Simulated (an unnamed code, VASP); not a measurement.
## CuO: VASP beside the unnamed code

```
Cu O
1.0
     1.97761   -2.13910    0.00000
     1.97761    2.13910    0.00000
     0.00000    0.00000    5.12132
Cu O
2 2
Direct
  0.50000 0.00000 0.00000
  0.00000 0.50000 0.50000
  0.50000 0.50000 0.25000
  0.50000 0.50000 0.75000
```

Change from the starting cell: volume scaled by 0.98.

Alike in both runs: task single point; functional LDA; k mesh 9 × 9 × 5; occupations fermi-dirac, width 0.05 eV; no spin polarisation.

```csv
,VASP,unnamed code
version,VASP 6.6.1,unnamed code
potentials or method,"VASP PAW LDA potentials, release 64 (Cu, O), cutoff 520 eV","all-electron LAPW, scalar-relativistic"
```

The unnamed code gave:

```
gap on the k mesh at the Fermi level (eV)                     : none
pressure (GPa)                                                : -9.1
traceless stress, the component that is largest in VASP (GPa) : 1.99
```

Problem. What did VASP give for the same quantities?

Solution. gap on the k mesh at the Fermi level (eV): none; pressure (GPa): -8.5; traceless stress, the component that is largest in VASP (GPa): 1.78.

LDA's correlation is that of Perdew and Zunger in VASP and of Perdew and Wang (1992) in the unnamed code. A gap of «none» marks a metal or a gap that the smearing closes. The unnamed code ran all-electron here, and VASP with PAW potentials.

Cost of the runs:

- unnamed code: 36 s of wall time on 2 threads of an Arm Neoverse N1, started by `dft run input.yaml --threads 2 --pin off --max-ram 8192MiB --backend cpu --events-out ev --progress --plain --runs-dir out`.

Each run was timed once on a host shared with other jobs, which can slow it. A time includes anything else that the run computed. The unnamed code was a development build. These times show the scale of the cost.
